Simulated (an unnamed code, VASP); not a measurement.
## Two plane-wave programs on TiW3

```
Ti W
1.0
     4.04634    0.00000    0.00000
     0.00000    4.04634    0.00000
     0.00000    0.00000    4.04634
Ti W
1 3
Direct
  0.00000 0.00000 0.00000
  0.50000 0.00000 0.50000
  0.50000 0.50000 0.00000
  0.00000 0.50000 0.50000
```

Alike in both runs: task single point; functional PBE; k mesh 4 × 4 × 4; occupations gaussian, width 0.1 eV; no spin polarisation.

|  | VASP | unnamed code |
| --- | --- | --- |
| version | VASP 6.6.1 | unnamed code |
| potentials or method | VASP PAW PBE potentials, release 64 (Ti_sv, W_sv) | scalar-relativistic, plane waves, PAW |
| plane-wave cutoff (eV) | 520 | 420 |
| valence electrons in the cell | 54 | 54 |

```csv
,VASP,unnamed code,unnamed code less VASP
gap on the k mesh at the Fermi level (eV),none,none,-
pressure (GPa),-1.3,-1.4,-0.14
```

A gap of «none» marks a metal or a gap that the smearing closes.

The k mesh is coarse, so the values compare programs but aren't converged. Spin-orbit coupling is off throughout.

Cost of the runs:

|  | VASP | unnamed code |
| --- | --- | --- |
| wall time | not given | 1.9 s |
| run on | 1 core | 1 thread |
| processor | virtual AMD Turin | Intel Xeon at 2.7 GHz |
| launch command | `mpirun -np 1 vasp_std > vasp.out` | `dft run input.yaml --threads 1 --pin off --max-ram 2560MiB --backend cpu --events-out ev --progress --plain --runs-dir out` |

Each time is that of a single run on a shared host, so it is rough. A time includes anything else that the run computed. The unnamed code was a development build.
